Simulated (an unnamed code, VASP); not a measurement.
**Na: VASP beside the unnamed code**

File INCAR:

```
SYSTEM = Na
  PREC = Accurate
  ENCUT = 600
  EDIFF = 1E-7
  ISMEAR = -1
  SIGMA = 0.1
  LREAL = .False.
  LASPH = .True.
  NELM = 100
  ALGO = Normal
  ISIF = 3
  LWAVE = .False.
  LCHARG = .False.
  GGA = CA
  IBRION = 2
  NSW = 80
  EDIFFG = -0.01
```

Contents of KPOINTS:

```
regular mesh
0
Gamma
  10 10 3
  0 0 0
```

POSCAR

```
Na
1.0
    3.7640418302      0.0000000000      0.0000000000
   -1.8820209151      3.2597558458      0.0000000000
    0.0000000000      0.0000000000     12.2933606174
Na
4
Direct
    0.0000000000      0.0000000000      0.0000000000
    0.0000000000      0.0000000000      0.5000000000
    0.3333333333      0.6666666667      0.2500000000
    0.6666666667      0.3333333333      0.7500000000
```

Input for the unnamed code:

```yaml
crystal:
  lattice:
    - [3.7640418302, 0.0, 0.0]
    - [-1.8820209151, 3.2597558458, 0.0]
    - [0.0, 0.0, 12.2933606174]
  atoms:
    - { symbol: Na, position: [0.0, 0.0, 0.0] }
    - { symbol: Na, position: [0.0, 0.0, 0.5] }
    - { symbol: Na, position: [0.3333333333, 0.6666666667, 0.25] }
    - { symbol: Na, position: [0.6666666667, 0.3333333333, 0.75] }
hamiltonian:
  xc: lda
  pseudopotentials:
    kind: paw
    paw:
      Na: "pseudopotentials/Na.paw"
basis:
  ecutwfc: 420
  fft_grid_basis: typed
kpoints:
  mp_grid: { grid: [10, 10, 3], shift: [0, 0, 0] }
magnetization:
  spin_polarized: false
scf:
  occupations: { method: fermi_dirac, width: 0.1 }
relax:
  max_steps: 60
  f_tol: 0.01
  cell: {}
```

Alike in both runs: task relaxation of cell and atoms; functional LDA; k mesh 10 × 10 × 3; occupations fermi-dirac, width 0.1 eV; no spin polarisation.

|  | VASP | unnamed code |
| --- | --- | --- |
| version | VASP 6.6.1 | unnamed code |
| potentials or method | VASP PAW LDA potentials, release 64 (Na_pv), cutoff 600 eV | plane waves (420 eV) with PAW, scalar-relativistic |
| valence electrons in the cell | 28 | 36 |

|  | VASP | unnamed code | unnamed code less VASP |
| --- | --- | --- | --- |
| relaxed volume (Å³/atom) | 33.31 | 33.48 | +0.164 |
| relaxed cell length with the largest relative difference (Å) | 3.616 | 3.625 | +0.0092 |

LDA's correlation is that of Perdew and Zunger in VASP and of Perdew and Wang (1992) in the unnamed code. VASP's potentials hold 28 valence electrons a cell and the unnamed code's 36, so a difference there can come from the potentials and not from the codes.

Cost of the runs:

- unnamed code: 7.2 s of wall time on 2 threads of an Arm Neoverse V2.

Each time is that of a single run on a host shared with other jobs, which can slow it. The unnamed code's time covers its whole relaxation, of 5 steps. The unnamed code was a development build. These times show the scale of the cost.
